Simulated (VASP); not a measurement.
# GaN in VASP: single point with PBE+D4

Aim: the single point of GaN with PBE+D4.

Program: VASP 6.6.1. These are calculated values, not measurements. Logs are shortened: lines on timing, memory, paths and dates and some standing lists are left out, and cuts for length are marked.

## 1. The cell of the first run

The cell holds a slab with vacuum, 2 atoms: a = 3.232 Å, b = 3.232 Å, c = 22.780 Å, α = 90.00°, β = 90.00°, γ = 120.00°.

## 2. Single point, PBE+D4

INCAR

```
SYSTEM = GaN
PREC     = Accurate       ! precision mode
ENCUT    = 520            ! plane-wave cutoff, eV
EDIFF    = 1E-6           ! SCF threshold, eV
ISMEAR   = 0              ! smearing method
SIGMA    = 0.04           ! smearing width, eV
LREAL    = .FALSE.        ! projectors in reciprocal space
LASPH    = .TRUE.         ! aspherical terms in the spheres
NELM     = 120            ! most SCF steps
ALGO     = Normal         ! electronic algorithm
ISIF     = 2              ! what is computed and relaxed
LWAVE    = .FALSE.        ! write WAVECAR
LCHARG   = .FALSE.        ! write CHGCAR
LDIPOL   = .TRUE.       
IDIPOL   = 3            
DIPOL    = 0.5 0.5 0.331
GGA      = PE             ! functional
IVDW     = 13             ! dispersion correction
NBANDS   = 16             ! bands
GGA_COMPAT= .FALSE.      
NELMDL   = -8
```

KPOINTS

```
Automatic mesh
0
G
  12 12 1
  0 0 0
```

POSCAR

```
GaN
1.0
    3.2317357078      0.0000000000      0.0000000000
   -1.6158678539      2.7987652212      0.0000000000
    0.0000000000      0.0000000000     22.7800000000
Ga N
1 1
Direct
    0.3333333333      0.6666666667      0.3310239512
    0.6666666667      0.3333333333      0.3309045630
```

Potentials or basis: VASP PAW PBE potentials, release 64 (Ga_d, N).

Launch:

```
$ cat potpaw_PBE.64/Ga_d/POTCAR potpaw_PBE.64/N/POTCAR > POTCAR
$ mpirun -np 1 vasp_std > vasp.out
```

OUTCAR:

```text
SYSTEM = GaN
   PREC = Accurate
   ENCUT = 520
   EDIFF = 1E-6
   ISMEAR = 0
   LREAL = .FALSE.
   LASPH = .TRUE.
   NELM = 120
   ISIF = 2
   GGA = PE
   IVDW = 13
   NELMDL = -8

 ion  position               nearest neighbor table
   1  0.333  0.667  0.331-   2 1.87   2 1.87   2 1.87
   2  0.667  0.333  0.331-   1 1.87   1 1.87   1 1.87

  LATTYP: Found a hexagonal cell.
 ALAT       =     3.2317357078
 C/A-ratio  =     7.0488437359

  Lattice vectors:

 A1 = (   3.2317357078,   0.0000000000,   0.0000000000)
 A2 = (  -1.6158678539,   2.7987652212,   0.0000000000)
 A3 = (   0.0000000000,   0.0000000000,  22.7800000000)

Analysis of symmetry for initial positions (statically):
=====================================================================
 Subroutine PRICEL returns:
 Original cell was already a primitive cell.

 Routine SETGRP: Setting up the symmetry group for a
 hexagonal supercell.

 Subroutine GETGRP returns: Found  6 space group operations
 (whereof  6 operations were pure point group operations)
 out of a pool of 24 trial point group operations.

The static configuration has the point symmetry C_3v.

Analysis of symmetry for dynamics (positions and initial velocities):
=====================================================================
 Subroutine PRICEL returns:
 Original cell was already a primitive cell.

 Routine SETGRP: Setting up the symmetry group for a
 hexagonal supercell.

 Subroutine GETGRP returns: Found  6 space group operations
 (whereof  6 operations were pure point group operations)
 out of a pool of 24 trial point group operations.

The dynamic configuration has the point symmetry C_3v.

 Subroutine INISYM returns: Found  6 space group operations
 (whereof  6 operations are pure point group operations),
 and found     1 'primitive' translations

----------------------------------------------------------------------------------------

                                     Primitive cell

  volume of cell :     206.0421

  direct lattice vectors                    reciprocal lattice vectors
     3.231735708  0.000000000  0.000000000     0.309431244  0.178650212  0.000000000
    -1.615867854  2.798765221  0.000000000     0.000000000  0.357300424  0.000000000
     0.000000000  0.000000000 22.780000000     0.000000000  0.000000000  0.043898156

  length of vectors
     3.231735708  3.231735708 22.780000000     0.357300424  0.357300424  0.043898156

  position of ions in fractional coordinates (direct lattice)
     0.333333333  0.666666667  0.331023951
     0.666666667  0.333333333  0.330904563

  ion indices of the primitive-cell ions
   primitive index   ion index
                 1           1
                 2           2

----------------------------------------------------------------------------------------

 KPOINTS: Automatic mesh

Automatic generation of k-mesh.
 Grid dimensions read from file:
 generate k-points for:   12   12    1

 Generating k-lattice:

  Cartesian coordinates                     Fractional coordinates (reciprocal lattice)
     0.025785937  0.014887518  0.000000000     0.083333333 -0.000000000  0.000000000
     0.000000000  0.029775035  0.000000000     0.000000000  0.083333333  0.000000000
     0.000000000  0.000000000  0.043898156     0.000000000  0.000000000  1.000000000

  Length of vectors
     0.029775035  0.029775035  0.043898156

  Shift w.r.t. Gamma in fractional coordinates (k-lattice)
     0.000000000  0.000000000  0.000000000

 Subroutine IBZKPT returns following result:
 ===========================================

 Found     19 irreducible k-points:

 Following reciprocal coordinates:
            Coordinates               Weight
  0.000000  0.000000  0.000000      1.000000
  0.083333  0.000000  0.000000      6.000000
  0.166667  0.000000  0.000000      6.000000
  0.250000  0.000000  0.000000      6.000000
  0.333333  0.000000  0.000000      6.000000
  0.416667  0.000000  0.000000      6.000000
[... 11 lines left out ...]
  0.333333  0.250000  0.000000     12.000000
  0.333333  0.333333  0.000000      2.000000
   k-points           NKPTS =     19   k-points in BZ     NKDIM =     19   number of bands    NBANDS=     16
   number of dos      NEDOS =    301   number of ions     NIONS =      2
   total plane-waves  NPLWV = 103680
   dimension x,y,z NGX =    24 NGY =   24 NGZ =  180
   dimension x,y,z NGXF=    48 NGYF=   48 NGZF=  360
   ions per type =               1   1
   NGX,Y,Z   is equivalent  to a cutoff of  12.35, 12.35, 13.14 a.u.
   NGXF,Y,Z  is equivalent  to a cutoff of  24.69, 24.69, 26.27 a.u.
 SYSTEM =  GaN
   PREC   = accura    normal or accurate (medium, high low for compatibility)
   ISTART =      0    job   : 0-new  1-cont  2-samecut
   ICHARG =      2    charge: 1-file 2-atom 10-const
   ISPIN  =      1    spin polarized calculation?
   LNONCOLLINEAR =      F non collinear calculations
   LSORBIT =      F    spin-orbit coupling
   LASPH  =      T    aspherical Exc in radial PAW
   ENCUT  =  520.0 eV  38.22 Ry    6.18 a.u.   6.01  6.01 42.36*2*pi/ulx,y,z
   NELM   =    120;   NELMIN=  2; NELMDL= -8     # of ELM steps
   EDIFF  = 0.1E-05   stopping-criterion for ELM
   LREAL  =      F    real-space projection
[... 7 lines left out ...]
   TEBEG  =    0.0;   TEEND  =   0.0 temperature during run
   PSTRESS=    0.0 pullay stress
   NELECT =      18.0000    total number of electrons
   NUPDOWN=      -1.0000    fix difference up-down
   EMIN   =  10.00;   EMAX   =-10.00  energy-range for DOS
   EFERMI =   0.00;   METHOD = LEGACY
   ISMEAR =     0;   SIGMA  =   0.04  broadening in eV -4-tet -1-fermi 0-gaus
   EFERMI_NEDOS =   21; number of points for ismear=-14 and -15
   IALGO  =     38    algorithm
   IMIX   =      4    mixing-type and parameters
     AMIX     =   0.40;   BMIX     =  1.00
     AMIX_MAG =   1.60;   BMIX_MAG =  1.00
  volume/ion in A,a.u.               =     103.02       695.22
  Fermi-wavevector in a.u.,A,eV,Ry     =   0.726408  1.372711  7.179357  0.527668
  Thomas-Fermi vector in A             =   1.817373
   LORBIT       =      0    0 simple, 1 ext, 2 COOP (PROOUT), +10 PAW based schemes
   GGA     = PE    functional components
   LHFCALC =     F    Hartree Fock is set to
   AEXX    =    0.0000 exact exchange contribution
   IVDW    =    13    specifies the selected vdW correction
   LEPSILON=     F    determine dielectric tensor
   LRPA    =     F    only Hartree local field effects (RPA)
 non-spin polarized calculation
 Gauss-broadening in eV      SIGMA  =   0.04
  energy-cutoff  :      520.00
  volume of cell :      206.04
 maximum number of plane-waves:      5634
   NGX = 13   NGY = 13   NGZ = 85

 number of electron      17.9999995 magnetization

 dipolmoment           0.000000      0.000000     -0.000789 electrons x Angstroem

 Free energy of the ion-electron system (eV)
  ---------------------------------------------------
  ext. energy  EPLUGINS =         0.00000000
  ---------------------------------------------------
  free energy    TOTEN  =       -11.45026554 eV

  energy without entropy =      -11.45026554  energy(sigma->0) =      -11.45026554

 E-fermi :  -3.9941     XC(G=0):  -1.9193

 val. band max:       -4.1624778114   @ k =   0.3333   0.3333   0.0000
 cond. band min:      -2.1177643451   @ k =   0.0000   0.0000   0.0000
 fundamental gap:      2.0447134663
 Fermi energy:        -3.9941204684

 k-point     1 :       0.0000    0.0000    0.0000
  band No.  band energies     occupation
      1     -19.3568      2.00000
      2     -17.5499      2.00000
      3     -17.5499      2.00000
      4     -17.3366      2.00000
      5     -17.3366      2.00000
      6     -16.6518      2.00000
[... 8 lines left out ...]
     15       2.6345      0.00000
     16       2.9661      0.00000

 k-point     2 :       0.0833    0.0000    0.0000
  band No.  band energies     occupation
      1     -19.3067      2.00000
      2     -17.5544      2.00000
      3     -17.5315      2.00000
      4     -17.3445      2.00000
      5     -17.3378      2.00000
      6     -16.6129      2.00000
[... 8 lines left out ...]
     15       2.7830      0.00000
     16       3.0391      0.00000

 k-point     3 :       0.1667    0.0000    0.0000
  band No.  band energies     occupation
      1     -19.1743      2.00000
      2     -17.5608      2.00000
      3     -17.4806      2.00000
      4     -17.3658      2.00000
      5     -17.3410      2.00000
      6     -16.4915      2.00000
[... 8 lines left out ...]
     15       3.2050      0.00000
     16       3.2478      0.00000

 k-point     4 :       0.2500    0.0000    0.0000
  band No.  band energies     occupation
      1     -19.0088      2.00000
      2     -17.5546      2.00000
      3     -17.4093      2.00000
      4     -17.3942      2.00000
      5     -17.3453      2.00000
      6     -16.2741      2.00000
[... 8 lines left out ...]
     15       3.6227      0.00000
     16       3.7651      0.00000
[... 229 lines left out ...]
 k-point    17 :       0.2500    0.2500    0.0000
  band No.  band energies     occupation
      1     -18.7339      2.00000
      2     -17.5499      2.00000
      3     -17.4316      2.00000
      4     -17.3713      2.00000
      5     -17.2806      2.00000
      6     -15.4676      2.00000
[... 8 lines left out ...]
     15       5.2757      0.00000
     16       5.3995      0.00000

 k-point    18 :       0.3333    0.2500    0.0000
  band No.  band energies     occupation
      1     -18.6918      2.00000
      2     -17.5444      2.00000
      3     -17.4351      2.00000
      4     -17.3791      2.00000
      5     -17.2685      2.00000
      6     -15.2302      2.00000
[... 8 lines left out ...]
     15       6.1619      0.00000
     16       6.2826      0.00000

 k-point    19 :       0.3333    0.3333    0.0000
  band No.  band energies     occupation
      1     -18.6735      2.00000
      2     -17.5480      2.00000
      3     -17.4327      2.00000
      4     -17.3856      2.00000
      5     -17.2677      2.00000
      6     -15.1333      2.00000
[... 8 lines left out ...]
     15       6.8856      0.00000
     16       7.2472      0.00000

------------------------ aborting loop because EDIFF is reached ----------------------------------------

 vacuum level on the upper side and lower side of the slab       (xc-potential included)        -0.015        -0.001

  DFT-D4 for vdW energy calculation

  Edisp (eV):   -0.31158

  FORCE on cell =-STRESS in cart. coord.  units (eV):
  Direction    XX          YY          ZZ          XY          YZ          ZX
  --------------------------------------------------------------------------------------
  -------------------------------------------------------------------------------------
  Total      -1.07351    -1.07351    -0.01278     0.00000     0.00000    -0.00000
  in kB      -8.34761    -8.34761    -0.09940     0.00000     0.00000    -0.00000
  external pressure =       -5.60 kB  Pullay stress =        0.00 kB

 VOLUME and BASIS-vectors are now :
 -----------------------------------------------------------------------------
  energy-cutoff  :      520.00
  volume of cell :      206.04
      direct lattice vectors                 reciprocal lattice vectors
     3.231735708  0.000000000  0.000000000     0.309431244  0.178650212  0.000000000
    -1.615867854  2.798765221  0.000000000     0.000000000  0.357300424  0.000000000
     0.000000000  0.000000000 22.780000000     0.000000000  0.000000000  0.043898156

 POSITION                                       TOTAL-FORCE (eV/Angst)
 -----------------------------------------------------------------------------------
     -0.00000      1.86584      7.54073        -0.000000      0.000000     -0.010450
      1.61587      0.93292      7.53801         0.000000      0.000000      0.010450
 -----------------------------------------------------------------------------------
    total drift:                                0.000006     -0.000004     -0.000884

  FREE ENERGIE OF THE ION-ELECTRON SYSTEM (eV)
  ---------------------------------------------------
  free  energy   TOTEN  =       -11.7618454767 eV

  energy  without entropy=      -11.7618454767  energy(sigma->0) =      -11.76184548

 vacuum level on the upper side and lower side of the slab         1.125         1.140
```

It took 2 min on 1 thread of AMD EPYC 7R13 (Zen 3), shared host; peak memory 0.28 GiB.

Results:

- Free energy: -11.7618 eV
- Largest force: 0.010 eV/Å
- Band gap on the k mesh: 2.04 eV (least direct gap 2.40 eV)
- Dispersion energy per atom: -0.156 eV

Forces on the atoms (eV/Å):
```
Ga   0.000  0.000 -0.010
N    0.000  0.000  0.010
```

Levels at points of the mesh, in eV from the valence-band top:
```
           k point  band 7  band 8  band 9  band 10  band 11  band 12
(0.00, 0.00, 0.00)   -2.52   -0.35   -0.35     2.04     4.77     5.10
(0.50, 0.00, 0.00)   -6.05   -2.08   -0.33     4.71     5.09     8.18
```
